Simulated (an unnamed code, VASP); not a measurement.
## Zn7NiO8 in VASP and in the unnamed code

File INCAR:

```
SYSTEM = Zn7NiO8
ALGO = Normal
EDIFF = 1E-6
ENCUT = 600
GGA = PS
GGA_COMPAT = .FALSE.
ISIF = 2
ISMEAR = 0
LASPH = .TRUE.
LCHARG = .FALSE.
LDAU = .TRUE.
LDAUJ = 0 0 0
LDAUL = 2 -1 -1
LDAUPRINT = 1
LDAUTYPE = 2
LDAUU = 5 0 0
LMAXMIX = 4
LREAL = .FALSE.
LWAVE = .FALSE.
NBANDS = 85
NELM = 200
PREC = Accurate
SIGMA = 0.05
```

KPOINTS

```
k-points
0
G
  3 3 3
  0 0 0
```

The input POSCAR:

```
Zn7NiO8
1.0
    6.4988000000      0.0000000000      0.0000000000
   -3.2494000000      5.6281259000      0.0000000000
    0.0000000000      0.0000000000      5.2038000000
Ni Zn O
1 7 8
Direct
    0.1711442436      0.3442265405      0.9975657903
    0.1661220122      0.8365698428      0.0018530379
    0.6645900017      0.3286368664      0.0023652535
    0.6718986025      0.8343260602      0.0020780847
    0.3311933709      0.1653279439      0.5024117848
    0.3342082784      0.6668941578      0.4978944448
    0.8339697659      0.1641074406      0.5024586541
    0.8326818106      0.6628881811      0.5020889333
    0.1657110147      0.3316908470      0.3781868411
    0.1653369365      0.8320397833      0.3823755958
    0.6649576754      0.3288387269      0.3841259942
    0.6680943232      0.8311624173      0.3825016027
    0.3296106679      0.1684205842      0.8847626390
    0.3422667509      0.6824623194      0.8773912892
    0.8367368367      0.1657468211      0.8848614703
    0.8327290527      0.6622660622      0.8830653240
```

Input for the unnamed code:

```yaml
crystal:
  lattice:
    - [6.4988, 0.0, 0.0]
    - [-3.2494, 5.6281259, 0.0]
    - [0.0, 0.0, 5.2038]
  atoms:
    - { symbol: Ni, position: [0.1711442436, 0.3442265405, 0.9975657903] }
    - { symbol: Zn, position: [0.1661220122, 0.8365698428, 0.0018530379] }
    - { symbol: Zn, position: [0.6645900017, 0.3286368664, 0.0023652535] }
    - { symbol: Zn, position: [0.6718986025, 0.8343260602, 0.0020780847] }
    - { symbol: Zn, position: [0.3311933709, 0.1653279439, 0.5024117848] }
    - { symbol: Zn, position: [0.3342082784, 0.6668941578, 0.4978944448] }
    - { symbol: Zn, position: [0.8339697659, 0.1641074406, 0.5024586541] }
    - { symbol: Zn, position: [0.8326818106, 0.6628881811, 0.5020889333] }
    - { symbol: O, position: [0.1657110147, 0.331690847, 0.3781868411] }
    - { symbol: O, position: [0.1653369365, 0.8320397833, 0.3823755958] }
    - { symbol: O, position: [0.6649576754, 0.3288387269, 0.3841259942] }
    - { symbol: O, position: [0.6680943232, 0.8311624173, 0.3825016027] }
    - { symbol: O, position: [0.3296106679, 0.1684205842, 0.884762639] }
    - { symbol: O, position: [0.3422667509, 0.6824623194, 0.8773912892] }
    - { symbol: O, position: [0.8367368367, 0.1657468211, 0.8848614703] }
    - { symbol: O, position: [0.8327290527, 0.6622660622, 0.883065324] }
basis:
  ecutwfc: 420
  ecutrho_ratio: 4
kpoints:
  mp_grid: { grid: [3, 3, 3] }
hamiltonian:
  xc: pbesol
  hubbard: { sites: [{ site: 0, l: d, u_eff: 5.0 }] }
scf:
  occupations: { method: gaussian, width: 0.05 }
  lower_state_search: "off"
  max_iter: 150
output:
  forces: true
  stress: true
  eigenvalues: true
  populations: true
  hubbard: { sites: [{ site: 0, l: d }] }
```

Alike in both runs: task single point; functional PBEsol; k mesh 3 × 3 × 3; occupations gaussian, width 0.05 eV; no spin polarisation; Hubbard terms Ni d U = 5.0 eV.

```csv
,VASP,unnamed code
version,VASP 6.6.1,unnamed code
potentials or method,"VASP PAW PBE potentials, release 64 (Ni, Zn, O)","scalar-relativistic, plane waves, PAW"
plane-wave cutoff (eV),600,420
valence electrons in the cell,142,150
```

VASP gave:

```
gap on the k mesh at the Fermi level (eV)                     : 0.23
least direct gap on the mesh (eV)                             : 0.23
pressure (GPa)                                                : -2.5
traceless stress, the component that is largest in VASP (GPa) : -1.81
rms of the force components (eV/Å)                            : 0.246
```

Question: What did the unnamed code give for the same quantities?

Answer: gap on the k mesh at the Fermi level (eV): 0.29; least direct gap on the mesh (eV): 0.29; pressure (GPa): -2.0; traceless stress, the component that is largest in VASP (GPa): -1.98; rms of the force components (eV/Å): 0.249.

VASP's potentials were made for PBE, not for PBEsol. The programs project onto different local orbitals, so the same U acts differently, and such runs can settle in different states. Atom by atom the forces differ by 0.109 eV/Å (rms over components). VASP's potentials hold 142 valence electrons a cell and the unnamed code's 150, so a difference there can come from the potentials and not from the codes.

Cost of the runs:

- unnamed code: 7.6 s of wall time on 8 threads of an Intel Xeon 6975P-C (Granite Rapids), started by `dft run input.yaml --threads 8 --pin off --max-ram 20480MiB --backend cpu --events-out ev --progress --plain --runs-dir out`.

Each time is that of a single run on a shared host, so it is rough. A time includes anything else that the run computed. The unnamed code was a development build. These times show the scale of the cost.
